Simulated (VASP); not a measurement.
A run of VASP 6.6.1 is set up as follows.

File INCAR:

```
PREC = Accurate
ENCUT = 520
EDIFF = 1E-6
ISMEAR = 0
SIGMA = 0.1
LREAL = F
LASPH = T
NELM = 100
ALGO = Normal
ISIF = 2
LWAVE = F
LCHARG = F
GGA = PS
NBANDS = 22
```

File KPOINTS:

```
Automatic mesh
0
Gamma
  1 1 1
```

The input POSCAR:

```
ScAl
1.0
    2.2780325582     -5.3478610218      0.0368666424
    2.1011380951      5.2749700996      0.0138306946
    0.0441884418     -0.0082734916      3.7459477945
Sc Al
2 2
Direct
    0.8549726645      0.1138260522      0.2464746998
    0.1320592322      0.8601382153      0.7466630200
    0.5729345011      0.3840009570      0.2397095643
    0.4013030673      0.5775290091      0.7558236362
```

Potentials or basis: VASP PAW PBE potentials, release 64 (Sc_sv, Al).

Launch:

```bash
$ cat potpaw_PBE.64/Sc_sv/POTCAR potpaw_PBE.64/Al/POTCAR > POTCAR
$ mpirun -np 1 vasp_gam > vasp.out
```

(1) Predict the largest force.

(2) What does it give for the pressure?

Answers

(1) 1.547 eV/Å.

(2) -6.9 GPa.

Caveat: the k points lie up to 1.68 Å⁻¹ apart, too coarse for converged energies, forces and pressures; the PAW data sets were made with another functional, which shifts forces and pressure a little.

Cost: a run of the PBEsol single point behind this (4 atoms in its input) needed 4.4 s on one MPI rank of AMD EPYC 9R45 (Zen 5). The host was shared, so the time is rough.
